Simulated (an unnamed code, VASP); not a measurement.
# Two plane-wave programs on Ba

```
CELL_PARAMETERS angstrom
-2.50000 2.50000 2.46250
2.50000 -2.50000 2.46250
2.50000 2.50000 -2.46250
ATOMIC_POSITIONS crystal
Ba 0.00000 0.00000 0.00000
```

Change from the starting cell: strain +0.000 along x and y, -0.015 along z, atoms carried along.

Alike in both runs: task single point; functional PBE; k mesh 14 × 14 × 14; occupations gaussian, width 0.15 eV; no spin polarisation.

|  | VASP | unnamed code |
| --- | --- | --- |
| version | VASP 6.6.1 | unnamed code |
| potentials or method | VASP PAW PBE potentials, release 64 (Ba_sv) | scalar-relativistic, plane waves, PAW |
| plane-wave cutoff (eV) | 520 | 420 |
| valence electrons in the cell | 10 | 10 |

|  | VASP | unnamed code | unnamed code less VASP |
| --- | --- | --- | --- |
| gap on the k mesh at the Fermi level (eV) | none | none | - |
| pressure (GPa) | 0.3 | 0.3 | -0.06 |
| traceless stress, the component that is largest in VASP (GPa) | 0.05 | 0.05 | -0.001 |

A gap of «none» marks a metal or a gap that the smearing closes. With one functional, cell and mesh, what is left measures potentials, basis and numerics.

Neither program's run includes spin-orbit coupling.

Time and hardware:

|  | VASP | unnamed code |
| --- | --- | --- |
| wall time | not given | 8.3 s |
| run on | 1 core | 1 thread |
| processor | AMD EPYC 9R45 (Zen 5) | virtual AMD Turin (Zen 5) |
| launch command | `mpirun -np 1 vasp_std > vasp.out` | `dft run input.yaml --threads 1 --pin off --max-ram 2560MiB --backend cpu --events-out ev --progress --plain --runs-dir out` |

Each time is that of a single run on a shared host, so it is rough. A run may also have computed things that aren't shown. The unnamed code was a development build. These times show the scale of the cost.
